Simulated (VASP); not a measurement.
SiTeS, 3 atoms in the cell. The cell holds a slab with vacuum, 3 atoms: a = 3.539 Å, b = 3.539 Å, c = 29.444 Å, α = 90.00°, β = 90.00°, γ = 120.00°. 

| Property | Result |
| --- | --- |
| Program | VASP 6.6.1 |
| Task | single point |
| Functional | r2SCAN |
| Potentials or basis | VASP PAW PBE potentials, release 64 (Si, S, Te) |
| Cutoff | 440 eV |
| k mesh | 6 × 6 × 1 |
| Occupations | fermi-dirac, width 0.02 eV |
| Spin | no spin polarisation |
| Dipole correction | yes |
| Further INCAR settings | ALGO = Normal; EDIFF = 1e-06; NBANDS = 15 |

Potentials or basis: VASP PAW PBE potentials, release 64 (Si, S, Te).

Run with:

```bash
$ cat potpaw_PBE.64/Si/POTCAR potpaw_PBE.64/S/POTCAR potpaw_PBE.64/Te/POTCAR > POTCAR
$ cp INCAR.step1 INCAR
$ mpirun -np 1 vasp_std > vasp.out
$ cp INCAR.step2 INCAR
$ mpirun -np 1 vasp_std > vasp.out
```

Hardware: 1 thread of Intel Xeon 8481C (shared host).

Problem. How long does it take, and how much memory?

Solution. It took 97 s on 1 thread of Intel Xeon 8481C, on a shared host, peak memory 0.41 GiB. Counts: k points 7.
